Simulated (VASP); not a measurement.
# HgTe (I-4m2) in VASP: single point with PBEsol

Aim: the single point of HgTe with PBEsol.

Program: VASP 6.6.1. These are calculated values, not measurements. Logs are shortened: lines on timing, memory, paths and dates and some standing lists are left out, and cuts for length are marked.

### 1 The cell of the first run

It takes space group I-4m2 (No. 119, tetragonal). The conventional cell has a = 6.091 Å, b = 6.091 Å, c = 3.119 Å, α = 90.00°, β = 90.00°, γ = 90.00°. Within 4.1 Å of Hg (site symmetry -4m2) lie 2 Hg at 3.12 Å and 8 Te at 3.14 to 3.84 Å. Te (site symmetry -4m2) has 2 Te at 3.12 Å and 8 Hg at 3.14 to 3.84 Å within 4.1 Å.

### 2 Single point, PBEsol, non-collinear spin, zero start, spin-orbit coupling

INCAR reads:

```
  PREC = Accurate
  ENCUT = 500
  EDIFF = 1E-6
  ISMEAR = -1
  SIGMA = 0.1
  LREAL = False
  LASPH = True
  NELM = 200
  ALGO = Normal
  ISIF = 2
  LWAVE = False
  LCHARG = True
  LNONCOLLINEAR = True
  MAGMOM = 0 0 0 0 0 0
  LORBIT = 11
  LSORBIT = True
  GGA_COMPAT = False
  LORBMOM = True
  GGA = PS
  LVHAR = True
  NBANDS = 30
```

KPOINTS reads:

```
Automatic mesh
0
Gamma
  4 4 4
  0.5 0.5 0.5
```

POSCAR reads:

```
HgTe
1.0
   -3.0456030000      3.0456030000      1.5594100000
    3.0456030000     -3.0456030000      1.5594100000
    3.0456030000      3.0456030000     -1.5594100000
Hg Te
1 1
Direct
    0.2500000000      0.7500000000      0.5000000000
    0.0000000000      0.0000000000      0.0000000000
```

Potentials or basis: VASP PAW PBE potentials, release 64 (Hg, Te).

The run is started by

```bash
$ cat potpaw_PBE.64/Hg/POTCAR potpaw_PBE.64/Te/POTCAR > POTCAR
$ mpirun -np 1 vasp_ncl > vasp.out
```

OUTCAR:

```text
PREC = Accurate
   ENCUT = 500
   EDIFF = 1E-6
   ISMEAR = -1
   LREAL = False
   LASPH = True
   NELM = 200
   ISIF = 2
   LNONCOLLINEAR = True
   LORBIT = 11
   LSORBIT = True
   GGA = PS

 ion  position               nearest neighbor table
   1  0.250  0.750  0.500-   2 3.14   2 3.14   2 3.14   2 3.14
   2  0.000  0.000  0.000-   1 3.14   1 3.14   1 3.14   1 3.14

  LATTYP: Found a body centered tetragonal cell.
 ALAT       =     6.0912060000
 C/A-ratio  =     0.5120201156

  Lattice vectors:

 A1 = (  -3.0456030000,   3.0456030000,   1.5594100000)
 A2 = (   3.0456030000,  -3.0456030000,   1.5594100000)
 A3 = (   3.0456030000,   3.0456030000,  -1.5594100000)

Analysis of symmetry for initial positions (statically):
=====================================================================
 Subroutine PRICEL returns:
 Original cell was already a primitive cell.

 Routine SETGRP: Setting up the symmetry group for a
 body centered tetragonal supercell.

 Subroutine GETGRP returns: Found  8 space group operations
 (whereof  8 operations were pure point group operations)
 out of a pool of 16 trial point group operations.

The static configuration has the point symmetry D_2d.

Analysis of symmetry for dynamics (positions and initial velocities):
=====================================================================
 Subroutine PRICEL returns:
 Original cell was already a primitive cell.

 Routine SETGRP: Setting up the symmetry group for a
 body centered tetragonal supercell.

 Subroutine GETGRP returns: Found  8 space group operations
 (whereof  8 operations were pure point group operations)
 out of a pool of 16 trial point group operations.

The dynamic configuration has the point symmetry D_2d.

Analysis of structural, dynamic, and magnetic symmetry:
=====================================================================
 Subroutine PRICEL returns:
 Original cell was already a primitive cell.

 Routine SETGRP: Setting up the symmetry group for a
 body centered tetragonal supercell.

 Subroutine GETGRP returns: Found  8 space group operations
 (whereof  8 operations were pure point group operations)
 out of a pool of 16 trial point group operations.

The overall configuration has the point symmetry D_2d.

 Subroutine INISYM returns: Found  8 space group operations
 (whereof  8 operations are pure point group operations),
 and found     1 'primitive' translations

----------------------------------------------------------------------------------------

                                     Primitive cell

  volume of cell :      57.8585

  direct lattice vectors                    reciprocal lattice vectors
    -3.045603000  3.045603000  1.559410000     0.000000000  0.164171102  0.320634086
     3.045603000 -3.045603000  1.559410000     0.164171102  0.000000000  0.320634086
     3.045603000  3.045603000 -1.559410000     0.164171102  0.164171102  0.000000000

  length of vectors
     4.580737366  4.580737366  4.580737366     0.360219888  0.360219888  0.232172999

  position of ions in fractional coordinates (direct lattice)
     0.250000000  0.750000000  0.500000000
     0.000000000  0.000000000  0.000000000

  ion indices of the primitive-cell ions
   primitive index   ion index
                 1           1
                 2           2

----------------------------------------------------------------------------------------

 KPOINTS: Automatic mesh

Automatic generation of k-mesh.
 Grid dimensions read from file:
 generate k-points for:    4    4    4

 Generating k-lattice:

[... 80 lines left out ...]
  energy-cutoff  :      500.00
  volume of cell :       57.86
 maximum number of plane-waves:      2962
 NGX is ok and might be reduce to    36

 number of electron      18.0000002 magnetization       0.0000000      0.0000000      0.0000000

 number of electron      18.0000002 magnetization       0.0000000     -0.0000000     -0.0000000

 number of electron      18.0000002 magnetization       0.0000000     -0.0000000      0.0000000

 Free energy of the ion-electron system (eV)
  ---------------------------------------------------
  ext. energy  EPLUGINS =         0.00000000
  ---------------------------------------------------
  free energy    TOTEN  =        -4.43285398 eV

  energy without entropy =       -4.40310296  energy(sigma->0) =       -4.41797847

 E-fermi :   3.9755     XC(G=0):  -9.9918

 val. band max:        3.8415190970   @ k =   0.3750   0.3750   0.1250
 cond. band min:       4.0264299498   @ k =  -0.3750  -0.3750   0.1250
 fundamental gap:      0.1849108528
 Fermi energy:         3.9754559422

 k-point     1 :       0.1250    0.1250    0.1250
  band No.  band energies     occupation
      1      -7.0523      1.00000
      2      -7.0469      1.00000
      3      -3.5732      1.00000
      4      -3.5560      1.00000
      5      -3.5185      1.00000
      6      -3.4751      1.00000
[... 418 lines left out ...]
     29      15.4413      0.00000
     30      15.4413      0.00000

------------------------ aborting loop because EDIFF is reached ----------------------------------------

  FORCE on cell =-STRESS in cart. coord.  units (eV):
  Direction    XX          YY          ZZ          XY          YZ          ZX
  --------------------------------------------------------------------------------------
  -------------------------------------------------------------------------------------
  Total       -2.4470658     -2.4470658      1.4399933      0.0000000     -0.0000000      0.0000000
  in kB      -67.7624864    -67.7624864     39.8753182      0.0000000     -0.0000000      0.0000000
  external PRESSURE =     -31.8832182 kB  Pullay stress =       0.0000000 kB

 VOLUME and BASIS-vectors are now :
 -----------------------------------------------------------------------------
  energy-cutoff  :      500.00
  volume of cell :       57.86
      direct lattice vectors                 reciprocal lattice vectors
    -3.045603000  3.045603000  1.559410000     0.000000000  0.164171102  0.320634086
     3.045603000 -3.045603000  1.559410000     0.164171102  0.000000000  0.320634086
     3.045603000  3.045603000 -1.559410000     0.164171102  0.164171102  0.000000000

 POSITION                                       TOTAL-FORCE (eV/Angst)
 -----------------------------------------------------------------------------------
      3.04560      0.00000      0.77970         0.000000      0.000000      0.000000
      0.00000      0.00000      0.00000        -0.000000     -0.000000     -0.000000
 -----------------------------------------------------------------------------------
    total drift:                                0.000000     -0.000000      0.000000

  FREE ENERGIE OF THE ION-ELECTRON SYSTEM (eV)
  ---------------------------------------------------
  free  energy   TOTEN  =        -4.4328539823 eV

  energy  without entropy=       -4.4031029575  energy(sigma->0) =       -4.41797847

 orbital moment (x)

 # of ion     p       d       tot
 ----------------------------------------
  1         0.000  -0.000  -0.000
  2         0.000  -0.000   0.000
 ----------------------------------------
            0.000  -0.000  -0.000

 orbital moment (y)

 # of ion     p       d       tot
 ----------------------------------------
  1         0.000  -0.000  -0.000
  2         0.000   0.000   0.000
 ----------------------------------------
            0.000  -0.000  -0.000

 orbital moment (z)

 # of ion     p       d       tot
 ----------------------------------------
  1         0.000   0.000   0.000
  2        -0.000   0.000  -0.000
 ----------------------------------------
           -0.000   0.000  -0.000

 Spin-Orbit-Coupling matrix elements

 Ion:    1  E_soc:     -0.5240742
 l=   1
     0.0000000    -0.0203188    -0.0208920
    -0.0203188     0.0000000    -0.0203188
    -0.0208920    -0.0203188     0.0000000
 l=   2
     0.0000000    -0.0134168     0.0000000    -0.0134168    -0.0524856
    -0.0134168     0.0000000    -0.0407870    -0.0131665    -0.0132238
     0.0000000    -0.0407870     0.0000000    -0.0407870     0.0000000
    -0.0134168    -0.0131665    -0.0407870     0.0000000    -0.0132238
    -0.0524856    -0.0132238     0.0000000    -0.0132238     0.0000000
 l=   3
     0.0000000     0.0000000     0.0000000     0.0000000     0.0000000     0.0000000     0.0000000
     0.0000000     0.0000000     0.0000000     0.0000000     0.0000000     0.0000000     0.0000000
     0.0000000     0.0000000     0.0000000     0.0000000     0.0000000     0.0000000     0.0000000
     0.0000000     0.0000000     0.0000000     0.0000000     0.0000000     0.0000000     0.0000000
     0.0000000     0.0000000     0.0000000     0.0000000     0.0000000     0.0000000     0.0000000
     0.0000000     0.0000000     0.0000000     0.0000000     0.0000000     0.0000000     0.0000000
     0.0000000     0.0000000     0.0000000     0.0000000     0.0000000     0.0000000     0.0000000

 Ion:    2  E_soc:     -0.2549432
 l=   1
     0.0000000    -0.0419523    -0.0432125
    -0.0419523     0.0000000    -0.0419523
    -0.0432125    -0.0419523     0.0000000
 l=   2
     0.0000000    -0.0000067     0.0000000    -0.0000067    -0.0000674
    -0.0000067     0.0000000    -0.0001093    -0.0000129    -0.0000211
     0.0000000    -0.0001093     0.0000000    -0.0001093     0.0000000
    -0.0000067    -0.0000129    -0.0001093     0.0000000    -0.0000211
    -0.0000674    -0.0000211     0.0000000    -0.0000211     0.0000000
 l=   3
     0.0000000     0.0000000     0.0000000     0.0000000     0.0000000     0.0000000     0.0000000
     0.0000000     0.0000000     0.0000000     0.0000000     0.0000000     0.0000000     0.0000000
     0.0000000     0.0000000     0.0000000     0.0000000     0.0000000     0.0000000     0.0000000
     0.0000000     0.0000000     0.0000000     0.0000000     0.0000000     0.0000000     0.0000000
     0.0000000     0.0000000     0.0000000     0.0000000     0.0000000     0.0000000     0.0000000
     0.0000000     0.0000000     0.0000000     0.0000000     0.0000000     0.0000000     0.0000000
     0.0000000     0.0000000     0.0000000     0.0000000     0.0000000     0.0000000     0.0000000

 total charge

# of ion       s       p       d       tot
------------------------------------------
    1        0.797   0.246   9.343  10.387
    2        1.426   1.813   0.038   3.277
--------------------------------------------------
tot          2.224   2.059   9.381  13.664

 magnetization (x)

# of ion       s       p       d       tot
------------------------------------------
    1        0.000   0.000  -0.000  -0.000
    2        0.000   0.000   0.000   0.000
--------------------------------------------------
tot          0.000   0.000  -0.000  -0.000

 magnetization (y)

# of ion       s       p       d       tot
------------------------------------------
    1        0.000   0.000   0.000   0.000
    2       -0.000   0.000   0.000  -0.000
--------------------------------------------------
tot         -0.000   0.000   0.000   0.000

 magnetization (z)

# of ion       s       p       d       tot
------------------------------------------
    1       -0.000  -0.000  -0.000  -0.000
    2        0.000   0.000   0.000   0.000
--------------------------------------------------
tot         -0.000   0.000  -0.000  -0.000
```

It took 56 s on 1 thread of Intel Xeon 8481C, shared host; peak memory 0.38 GiB.

What came out:

- Free energy: -4.4329 eV
- Pressure: -3.2 GPa
- Net moment: 0.00 μB per cell
- Valence electrons inside the program's atomic spheres: Hg 10.39; Te 3.28

Moments on the atoms (μB; x, y, z):
```
Hg  0.00 0.00 0.00
Te  0.00 0.00 0.00
```

Caveat: the k points lie up to 0.57 Å⁻¹ apart; the PAW data sets were made with another functional, which shifts forces and pressure a little.
